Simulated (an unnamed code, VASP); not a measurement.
# Two plane-wave programs on LiNbO3

```
Li Nb O
1.0
     2.59484    1.49813    4.67218
    -2.59484    1.49813    4.67218
     0.00000   -2.99627    4.67218
Li Nb O
2 2 6
Cartesian
  0.0000 0.0000 3.9475
  0.0000 0.0000 10.9557
  0.0000 0.0000 0.0059
  0.0000 0.0000 7.0142
  -0.6419 -1.4585 5.5581
  1.5841 0.1734 5.5581
  -0.9422 1.2852 5.5581
  -1.6527 -0.2130 7.8942
  0.6419 1.5377 7.8942
  1.0107 -1.3248 7.8942
```

Alike in both runs: task single point; functional PBE; k mesh 6 × 6 × 6; occupations gaussian, width 0.05 eV; no spin polarisation.

|  | VASP | unnamed code |
| --- | --- | --- |
| version | VASP 6.6.1 | unnamed code |
| potentials or method | VASP PAW PBE potentials, release 64 (Li_sv, Nb_sv, O) | scalar-relativistic, plane waves, PAW |
| plane-wave cutoff (eV) | 520 | 420 |
| valence electrons in the cell | 68 | 68 |

```tsv
	VASP	unnamed code	unnamed code less VASP
gap on the k mesh at the Fermi level (eV)	3.56	3.57	+0.013
least direct gap on the mesh (eV)	3.57	3.59	+0.012
rms of the force components (eV/Å)	0.008	0.001	-0.0071
```

Atom by atom the forces differ by 0.008 eV/Å (rms over components). The functional is the same, so the differences come from potentials, cutoffs and numerics.

Noted on VASP's run: the cutoff is under 1.25 times that of the potentials, so the pressure is a little rough.

Time and hardware:

|  | VASP | unnamed code |
| --- | --- | --- |
| wall time | not given | 14 s |
| run on | 1 core | 2 threads |
| processor | AMD EPYC 7571 | Intel Xeon at 2.5 GHz (Skylake/Cascade Lake) |
| launch command | `mpirun -np 1 vasp_std > vasp.out` | `dft run input.yaml --threads 2 --pin off --max-ram 5120MiB --backend cpu --events-out ev --progress --plain --runs-dir out` |

Each run was timed once on a host shared with other jobs, which can slow it. A run may also have computed things that aren't shown. The unnamed code was a development build.
